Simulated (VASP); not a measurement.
A run of VASP 6.6.1 is set up as follows.

The input INCAR:

```
PREC     = Accurate       # precision mode
ENCUT    = 600            # plane-wave cutoff, eV
EDIFF    = 1E-8           # SCF threshold, eV
ISMEAR   = 0              # smearing method
SIGMA    = 0.01           # smearing width, eV
LREAL    = False          # projectors in reciprocal space
LASPH    = True           # aspherical terms in the spheres
NELM     = 100            # most SCF steps
ALGO     = Normal         # electronic algorithm
ISIF     = 3              # what is computed and relaxed
LWAVE    = False          # write WAVECAR
LCHARG   = False          # write CHGCAR
GGA      = PS             # functional
NBANDS   = 12             # bands
IBRION   = 6              # ionic algorithm
NFREE    = 2            
POTIM    = 0.015          # step
NSW      = 1              # ionic steps
```

KPOINTS

```
regular mesh
0
Gamma
  10 10 10
```

The input POSCAR:

```
LiF
1.0
    0.0000000000      1.9317728368      1.9317728368
    1.9317728368      0.0000000000      1.9317728368
    1.9317728368      1.9317728368      0.0000000000
Li F
1 1
Direct
    0.0000000000      0.0000000000      0.0000000000
    0.5000000000      0.5000000000      0.5000000000
```

Potentials or basis: VASP PAW PBE potentials, release 64 (Li_sv, F).

Run with:

```console
$ cat potpaw_PBE.64/Li_sv/POTCAR potpaw_PBE.64/F/POTCAR > POTCAR
$ mpirun -np 1 vasp_std > vasp.out
```

Estimate the elastic constants C11, C12, C44.

214, 60, 71 GPa.

Estimate the Voigt bulk modulus.

112 GPa.

Estimate the highest phonon frequency at Γ, LO-TO splitting left out.

405 cm⁻¹.

Elastic tensor in Voigt notation (GPa, in the Cartesian axes of the cell as first typed):
```
214  60  60   0   0   0
 60 214  60   0   0   0
 60  60 214   0   0   0
  0   0   0  71   0   0
  0   0   0   0  71   0
  0   0   0   0   0  71
```

Note on the elastic constants: the cell is under a pressure of 9.7 GPa, the mean of the first three numbers on OUTCAR's first "in kB" line. VASP's IBRION = 6 tables leave the pressure out of the nine constants of the upper-left block (C11, C12, …, C33). This is a convention, and it matters only for a stressed cell: the moduli and the test of stability need the slopes of stress against strain, which include it. So 9.7 GPa was added to those nine, and the others, such as C44, are unchanged. That makes C11 214 GPa in place of 204, and the Voigt bulk modulus 112 GPa in place of 102.

Caveat: the cell is under stress, which shifts elastic constants; the cutoff is under 1.25 times the usual one of these potentials, so pressure, stress and relaxed cells hold a basis-set (Pulay) error; the PAW data sets were made with another functional, which shifts forces and pressure a little.

Run time: the PBEsol elastic-constant run behind this (2 atoms in its input) took 4.4 min of wall time on one MPI rank of Intel Xeon Platinum 8488C (Sapphire Rapids). The host was shared, so the time is rough.
